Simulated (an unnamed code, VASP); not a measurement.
Given: the input of a run of VASP 6.6.1 on Yb.

File INCAR:

```
SYSTEM = Yb
ALGO = Fast
EDIFF = 1E-6
ENCUT = 520
GGA = PE
ISIF = 2
ISMEAR = -1
ISPIN = 2
LASPH = .True.
LCHARG = .True.
LELF = .True.
LMAXMIX = 6
LORBIT = 11
LREAL = .False.
LVHAR = .True.
LWAVE = .False.
MAGMOM = 1
NBANDS = 22
NELM = 150
PREC = Accurate
SIGMA = 0.05
```

Contents of KPOINTS:

```
k-points
0
Gamma
  8 8 8
  0 0 0
```

Contents of POSCAR:

```
Yb
1.0
    0.0000000000      2.7968999332      2.7968999332
    2.7968999332      0.0000000000      2.7968999332
    2.7968999332      2.7968999332      0.0000000000
Yb
1
Direct
    0.0000000000      0.0000000000      0.0000000000
```

Potentials or basis: VASP PAW PBE potentials, release 64 (Yb).

The run is started by

```bash
$ cat potpaw_PBE.64/Yb/POTCAR > POTCAR
$ mpirun -np 1 vasp_std > vasp.out
```

Set up the same calculation for the unnamed code. Potentials there: unnamed-code PAW.

As run (the cutoff follows the program's own potentials):

File input.yaml:

```yaml
crystal:
  lattice:
    - [0.0, 2.7968999332, 2.7968999332]
    - [2.7968999332, 0.0, 2.7968999332]
    - [2.7968999332, 2.7968999332, 0.0]
  atoms:
    - { symbol: Yb, position: [0.0, 0.0, 0.0], spin: 1.0 }
hamiltonian:
  xc: pbe
  pseudopotentials: { kind: paw }
magnetization:
  spin_polarized: true
kpoints:
  mp_grid: { grid: [8, 8, 8] }
scf:
  occupations: { method: fermi_dirac, width: 0.05 }
output:
  forces: true
  stress: true
  eigenvalues: true
```

Potentials or basis: unnamed-code PAW.

The run is started by

```sh
$ dft run input.yaml --threads 1 --pin off --max-ram 2560MiB --backend cpu --events-out ev --progress --plain --runs-dir out
```

Both were run:

|  | VASP | unnamed code | unnamed code less VASP |
| --- | --- | --- | --- |
| gap on the k mesh at the Fermi level (eV) | none | none | - |
| pressure (GPa) | 1.6 | -2.7 | -4.25 |
| net moment per atom (μB) | 0.00 | 0.00 | -0.002 |

A gap of «none» marks a metal or a gap that the smearing closes. One of these differences is far larger than is usual between the two programs; its cause wasn't traced. With one functional, cell and mesh, what is left measures potentials, basis and numerics.

Neither program's run includes spin-orbit coupling.

Time and hardware:

- unnamed code: 4.7 s of wall time on 1 thread of an Arm Neoverse V1, started by `dft run input.yaml --threads 1 --pin off --max-ram 2560MiB --backend cpu --events-out ev --progress --plain --runs-dir out`.

Each run was timed once on a host shared with other jobs, which can slow it. A run may also have computed things that aren't shown. The unnamed code was a development build. These times show the scale of the cost.
